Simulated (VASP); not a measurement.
Runs of VASP 6.6.1 on Rh. The structure is that of space group Fm-3m (No. 225), or close to it. The cells are those of the table. 

```tsv
cell	gap on the mesh (eV)	pressure (GPa)
a = 2.730, b = 2.730, c = 2.689 Å, angles 60.5, 60.5, 59.0°, 1 atom	none	(a)
a = 2.690, b = 2.690, c = 2.649 Å, angles 60.5, 60.5, 59.0°, 1 atom	none	4.0
a = 2.709, b = 2.709, c = 2.730 Å, angles 59.8, 59.8, 60.5°, 1 atom	none	-8.2
a = 2.669, b = 2.669, c = 2.649 Å, angles 60.3, 60.3, 59.5°, 1 atom	none	(b)
a = 2.669, b = 2.669, c = 2.689 Å, angles 59.8, 59.8, 60.5°, 1 atom	none	3.8
```

Alike in all rows: task single point; level r2SCAN; potentials or basis VASP PAW PBE potentials, release 64 (Rh_sv_GW); no spin polarisation; k mesh 22 × 22 × 22; cutoff (eV) 680; smearing gaussian 0.15 eV.

Estimate the missing entries.

(a) -8.0; (b) 8.6.

Caveats: the PAW data sets were made with another functional, which shifts forces and pressure a little; the cell stands under pressure (at least some runs); the stress differs along the axes, from -13 to -6 GPa (at least some runs); the stress differs along the axes, from -1 to 7 GPa (at least some runs); the cell stands under tension (at least some runs).

A k mesh can miss the band edges, and the runs leave out spin-orbit coupling on Rh.

A gap of «none» marks levels without a gap at the run's occupations.

Timing: 5 timed runs behind this (r2SCAN single point) took 7.1 to 8.7 min of wall time each (median 8.4 min), on one MPI rank of various Intel Xeon processors. Launch command: `mpirun -np 1 vasp_std > vasp.out`. The hosts were shared with other jobs, which can slow a run.
